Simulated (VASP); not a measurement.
Input of a VASP 6.6.1 run:

File INCAR:

```
PREC = Accurate
ENCUT = 500
EDIFF = 1E-7
ISMEAR = -1
SIGMA = 0.08
LREAL = F
LASPH = T
NELM = 120
ALGO = Normal
ISIF = 3
LWAVE = F
LCHARG = F
GGA = PE
IBRION = 2
NSW = 60
EDIFFG = -0.005
PSTRESS = 4600.0
GGA_COMPAT = F
NELMIN = 4
```

Contents of KPOINTS:

```
Automatic mesh
0
Gamma
  20 20 20
```

The input POSCAR:

```
V
1.0
    1.8835259572      0.0000000000      0.0000000000
    0.0000000000      1.8835259572      0.0000000000
    0.0000000000      0.0000000000      1.8835259572
V
1
Direct
    0.0000000000      0.0000000000      0.0000000000
```

Potentials or basis: VASP PAW PBE potentials, release 64 (V_sv).

Run with:

```console
$ cat potpaw_PBE.64/V_sv/POTCAR > POTCAR
$ mpirun -np 1 vasp_std > vasp.out
```

Question: What does it give for the relaxed volume?

Answer: 6.98 Å³/atom.

Question: What does it give for the band gap on the k mesh?

Answer: Zero (an odd number of electrons rules out a gap without spin polarisation).

The path:
| step | energy change (eV) | largest force (eV/Å) | pressure (GPa) | volume (Å³) |
| --- | --- | --- | --- | --- |
| 1 | 0.0000 | 0.0000 | 535.51 | 6.68 |
| 2 | -5.6087 | 0.0000 | 99.52 | 10.21 |
| 3 | -1.1310 | 0.0000 | 442.66 | 7.05 |
| 4 | -0.9238 | 0.0000 | 459.45 | 6.98 |
| 5 | -0.9064 | 0.0000 | 460.85 | 6.97 |
| 6 | -0.9075 | 0.0000 | 460.77 | 6.97 |
| 7 | -0.9106 | 0.0000 | 460.53 | 6.98 |
| 8 | -0.9106 | 0.0000 | 460.51 | 6.98 |
| 9 | -0.9107 | 0.0000 | 460.50 | 6.98 |
| 10 | -0.9109 | 0.0000 | 460.49 | 6.98 |
| 11 | -0.9113 | 0.0000 | 460.46 | 6.98 |
| 12 | -0.9121 | 0.0000 | 460.40 | 6.98 |
| 13 | -0.9136 | 0.0000 | 460.28 | 6.98 |
| 14 | -0.9166 | 0.0000 | 460.04 | 6.98 |

Caveat: the cell is relaxed towards a set pressure, so the run minimises the enthalpy, not the energy; atoms lie so close that the PAW spheres overlap strongly, which falsifies energies and pressures.

The PBE cell relaxation behind this took 57 s of wall time on one MPI rank of Intel Xeon 8481C. The host was shared, so the time is rough.
